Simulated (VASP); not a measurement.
# La8Ga7O24 (a cell with a defect): single point with PBEsol

La8Ga7O24 (a cell with a defect):

```xyz
39
Lattice="7.7293 0.0000 0.0000 0.0000 7.7293 0.0000 0.0000 0.0000 7.7293" Properties=species:S:1:pos:R:3 pbc="T T T"
La    0.1425    7.6563    0.0237
La    7.7143    0.2142    3.7948
La    0.2117    3.7213    0.0716
La    7.6214    3.9454    3.8728
La    3.9819    7.6718    7.7261
La    3.6457    0.1289    3.7989
La    3.8772    3.6848    0.0607
La    3.7292    3.9266    3.8419
Ga    1.9298    1.9296    5.8071
Ga    1.9378    5.7976    1.9342
Ga    1.9405    5.7995    5.7973
Ga    5.7857    1.9315    1.9339
Ga    5.7896    1.9372    5.7920
Ga    5.8041    5.8054    1.9372
Ga    5.7953    5.8004    5.7900
O     1.6917    1.7629    7.6713
O     2.1324    2.1062    3.9217
O     2.2163    6.0450    7.7212
O     1.6800    5.5338    3.8750
O     6.0184    2.2531    7.7165
O     5.5458    1.6157    3.8731
O     5.4117    5.5585    7.7264
O     6.2079    6.0462    3.8678
O     7.6393    2.1765    2.2007
O     7.7110    2.1588    5.5129
O     7.7220    5.5866    1.6095
O     0.0050    5.5704    6.1562
O     3.9269    1.7316    1.6607
O     3.8744    1.7124    6.0677
O     3.8859    6.0018    2.2524
O     3.8668    6.0294    5.4400
O     1.7206    7.6574    2.1525
O     1.6974    7.7155    5.5464
O     2.1384    3.9307    1.7102
O     2.1587    3.8773    6.0428
O     6.0002    7.7200    1.6174
O     6.0327    0.0044    6.1347
O     5.6061    3.8833    2.2473
O     5.5595    3.8656    5.4657
```

```
Program             : VASP 6.6.1
Task                : single point
Functional          : PBEsol
Potentials or basis : VASP PAW PBE potentials, release 64 (La, Ga_d, O)
Cutoff              : 520 eV
k mesh              : 1 × 1 × 1, shifted
Occupations         : fermi-dirac, width 0.05 eV
Spin                : collinear spin
Fixed moment        : 2 μB
```

```
Largest force                                         : 0.188 eV/Å
Net moment                                            : 2.00 μB per cell
Site moments                                          : La -0.00; Ga +0.02, +0.01, +0.00, -0.00 (each value once); O +0.11, +0.18, +0.07, +0.05, +0.04, +0.01, +0.20, -0.00, +0.03, +0.06 (each value once) μB
Valence electrons inside the program's atomic spheres : La 8.51, 8.52, 8.53, 8.50 (each value once); Ga 11.85, 11.76, 11.84, 11.74, 11.69 (each value once); O 4.95, 4.94, 5.01, 5.00, 5.02 (each value once)
```

Forces on the atoms (eV/Å):
```
La  -0.004  0.015  0.071
La   0.058  0.076 -0.074
La  -0.050  0.005  0.093
La   0.064 -0.136 -0.113
La  -0.025  0.064  0.111
La  -0.026  0.119 -0.105
La  -0.013 -0.083  0.112
La  -0.072 -0.088 -0.113
Ga  -0.012  0.037 -0.118
Ga  -0.033 -0.030 -0.020
Ga  -0.056 -0.033  0.019
Ga  -0.009  0.054 -0.024
Ga   0.051 -0.033  0.022
Ga   0.023 -0.051 -0.050
Ga   0.055  0.027  0.070
O    0.029 -0.049  0.026
O    0.050 -0.017  0.017
O    0.015  0.012 -0.025
O   -0.011  0.043  0.012
O    0.034  0.028 -0.041
O   -0.023 -0.054  0.051
O   -0.024  0.005 -0.010
O   -0.042  0.021  0.025
O    0.050 -0.048  0.002
O   -0.044 -0.010  0.025
O   -0.020  0.019 -0.008
O   -0.011 -0.032  0.015
O    0.040 -0.031  0.014
O   -0.040 -0.009  0.009
O    0.000  0.005  0.027
O    0.025  0.031 -0.031
O   -0.010  0.041  0.040
O    0.021  0.003 -0.020
O    0.057  0.006 -0.015
O    0.028  0.006  0.025
O    0.060 -0.010 -0.003
O   -0.006 -0.002 -0.043
O   -0.114  0.059  0.027
O   -0.017  0.040  0.000
```

Run time: 18 min on 1 thread of Intel(R) Xeon(R) Platinum 8488C (Sapphire Rapids) (shared host), peak memory 0.78 GiB.

Caveat: the cell carries a net charge on a neutralising background, which shifts energy and pressure; the PAW data sets were made with another functional, which shifts forces and pressure a little; the total moment is fixed, so each spin has its own Fermi level and the state may be an excited one.
